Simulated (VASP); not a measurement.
# CdS in VASP: further runs, part 2 of 2

VASP 6.6.1. Earlier steps stand in the parts before.

## (6) Single point, r2SCAN

POSCAR reads:

```
CdS
1.0
    0.0000000000      2.9392750189      2.9392750189
    2.9392750189      0.0000000000      2.9392750189
    2.9392750189      2.9392750189      0.0000000000
Cd S
1 1
Direct
    0.0000000000      0.0000000000      0.0000000000
    0.7500000000      0.7500000000      0.7500000000
```

INCAR.step1 reads:

```
SYSTEM = CdS
ALGO     = Normal         ! electronic algorithm
EDIFF    = 1E-5           ! SCF threshold, eV
ENCUT    = 550            ! plane-wave cutoff, eV
GGA      = PE             ! functional
GGA_COMPAT= .FALSE.      
ISMEAR   = 0              ! smearing method
LASPH    = .TRUE.         ! aspherical terms in the spheres
LCHARG   = .FALSE.        ! write CHGCAR
LREAL    = .FALSE.        ! projectors in reciprocal space
LWAVE    = .TRUE.         ! write WAVECAR
NBANDS   = 16             ! bands
NELM     = 120            ! most SCF steps
PREC     = Accurate       ! precision mode
SIGMA    = 0.01           ! smearing width, eV
```

INCAR.step2 reads:

```
SYSTEM = CdS
ALGO     = Normal         ! electronic algorithm
EDIFF    = 1E-6           ! SCF threshold, eV
ENCUT    = 550            ! plane-wave cutoff, eV
GGA_COMPAT= .FALSE.      
ISIF     = 2              ! what is computed and relaxed
ISMEAR   = 0              ! smearing method
ISTART   = 1            
LASPH    = .TRUE.         ! aspherical terms in the spheres
LCHARG   = .FALSE.        ! write CHGCAR
LMIXTAU  = .TRUE.       
LREAL    = .FALSE.        ! projectors in reciprocal space
LWAVE    = .FALSE.        ! write WAVECAR
METAGGA  = R2SCAN         ! meta-GGA
NBANDS   = 16             ! bands
NELM     = 120            ! most SCF steps
PREC     = Accurate       ! precision mode
SIGMA    = 0.01           ! smearing width, eV
```

KPOINTS reads:

```
k-points
0
G
  8 8 8
  0 0 0
```

Potentials or basis: VASP PAW PBE potentials, release 64 (Cd, S).

Command:

```console
$ cat potpaw_PBE.64/Cd/POTCAR potpaw_PBE.64/S/POTCAR > POTCAR
$ cp INCAR.step1 INCAR
$ mpirun -np 1 vasp_std > vasp.out
$ cp INCAR.step2 INCAR
$ mpirun -np 1 vasp_std > vasp.out
```

Run time: 84 s. Hardware: 1 thread of Intel Xeon 8481C, shared host; peak memory 0.19 GiB.

It converged, with:

```
Free energy            : -29.6859 eV
Pressure               : 0.3 GPa
Band gap on the k mesh : 1.54 eV
```

Levels at points of the mesh, in eV from the valence-band top:
| k point | band 7 | band 8 | band 9 | band 10 | band 11 | band 12 |
| --- | --- | --- | --- | --- | --- | --- |
| (0.00, 0.00, 0.00) | 0.00 | 0.00 | 0.00 | 1.54 | 7.08 | 7.08 |
| (0.50, 0.00, 0.00) | -4.32 | -0.73 | -0.73 | 3.44 | 7.48 | 7.48 |
| (0.50, 0.50, 0.00) | -3.87 | -1.84 | -1.84 | 3.88 | 4.73 | 9.69 |

Caveat: the PAW data sets were made with another functional, which shifts forces and pressure a little.

## (7) Single point, r2SCAN (z stretched by +0.5 %, x and y held)

POSCAR reads:

```
CdS
1.0
    0.0000000000      2.9392750189      2.9539713940
    2.9392750189      0.0000000000      2.9539713940
    2.9392750189      2.9392750189      0.0000000000
Cd S
1 1
Direct
    0.0000000000      0.0000000000      0.0000000000
    0.7500000000      0.7500000000      0.7500000000
```

INCAR.step1 reads:

```
SYSTEM = CdS
PREC     = Accurate       ! precision mode
ENCUT    = 550            ! plane-wave cutoff, eV
ISMEAR   = 0              ! smearing method
SIGMA    = 0.01           ! smearing width, eV
LREAL    = .FALSE.        ! projectors in reciprocal space
LASPH    = .TRUE.         ! aspherical terms in the spheres
NELM     = 120            ! most SCF steps
NBANDS   = 16             ! bands
GGA      = PE             ! functional
ALGO     = Normal         ! electronic algorithm
EDIFF    = 1E-5           ! SCF threshold, eV
LWAVE    = .TRUE.         ! write WAVECAR
LCHARG   = .FALSE.        ! write CHGCAR
GGA_COMPAT= .FALSE.
```

INCAR.step2 reads:

```
SYSTEM = CdS
PREC     = Accurate       ! precision mode
ENCUT    = 550            ! plane-wave cutoff, eV
EDIFF    = 1E-6           ! SCF threshold, eV
ISMEAR   = 0              ! smearing method
SIGMA    = 0.01           ! smearing width, eV
LREAL    = .FALSE.        ! projectors in reciprocal space
LASPH    = .TRUE.         ! aspherical terms in the spheres
NELM     = 120            ! most SCF steps
ALGO     = Normal         ! electronic algorithm
ISIF     = 2              ! what is computed and relaxed
LWAVE    = .FALSE.        ! write WAVECAR
LCHARG   = .FALSE.        ! write CHGCAR
METAGGA  = R2SCAN         ! meta-GGA
LMIXTAU  = .TRUE.       
NBANDS   = 16             ! bands
ISTART   = 1            
GGA_COMPAT= .FALSE.
```

KPOINTS reads:

```
regular mesh
0
G
  8 8 8
  0 0 0
```

Command:

```console
$ cat potpaw_PBE.64/Cd/POTCAR potpaw_PBE.64/S/POTCAR > POTCAR
$ cp INCAR.step1 INCAR
$ mpirun -np 1 vasp_std > vasp.out
$ cp INCAR.step2 INCAR
$ mpirun -np 1 vasp_std > vasp.out
```

Wall time 95 s (1 thread of Intel Xeon 8481C, shared host); peak memory 0.22 GiB.

Results (log left out):

```yaml
Free_energy: -29.6861 eV
Pressure: 0.0 GPa
Band_gap_on_the_k_mesh: 1.52 eV
```

Stress tensor (GPa, compression positive):
```
-0.01  0.00  0.00
 0.00 -0.01  0.00
 0.00  0.00 -0.10
```

Levels at points of the mesh, in eV from the valence-band top:
```tsv
k point	band 5	band 6	band 7	band 8	band 9	band 10	band 11	band 12	band 13	band 14
(0.00, 0.00, 0.00)	-7.40	-7.40	-0.02	0.00	0.00	1.52	7.08	7.08	7.08	11.78
(0.50, 0.00, 0.00)	-7.36	-7.04	-4.30	-0.74	-0.72	3.42	7.45	7.49	7.80	11.47
(0.50, 0.50, 0.00)	-7.32	-6.98	-3.88	-1.82	-1.82	3.89	4.75	9.62	11.38	11.38
(0.50, 0.00, 0.50)	-7.32	-6.97	-3.85	-1.84	-1.83	3.87	4.70	9.67	11.33	11.39
```

Caveat: the cell differs from its parent crystal (z stretched by +0.5 %, x and y held); the PAW data sets were made with another functional, which shifts forces and pressure a little.

## (8) The runs side by side

| cell | gap on the mesh (eV) | pressure (GPa) |
| --- | --- | --- |
| a = 4.157 Å, angles 60.0°, 2 atoms, atomic positions A | 1.54 | 0.3 |
| a = 4.146 Å, angles 60.3°, 2 atoms, atomic positions B | 1.52 | 0.3 |
| a = 4.167 Å, angles 59.7°, 2 atoms, atomic positions C | 1.53 | 0.3 |
| a = 4.136 Å, angles 60.0°, 2 atoms, atomic positions A | 1.57 | 1.2 |
| a = 4.167, b = 4.167, c = 4.157 Å, angles 60.1, 60.1, 59.8°, 2 atoms, atomic positions A | 1.52 | 0.0 |

Alike in all rows: task single point; level r2SCAN; potentials or basis VASP PAW PBE potentials, release 64 (Cd, S); no spin polarisation; k mesh 8 × 8 × 8; cutoff (eV) 550; smearing gaussian 0.01 eV.

Caveats: the PAW data sets were made with another functional, which shifts forces and pressure a little.

Absolute energies hang on the potentials; compare differences alone.
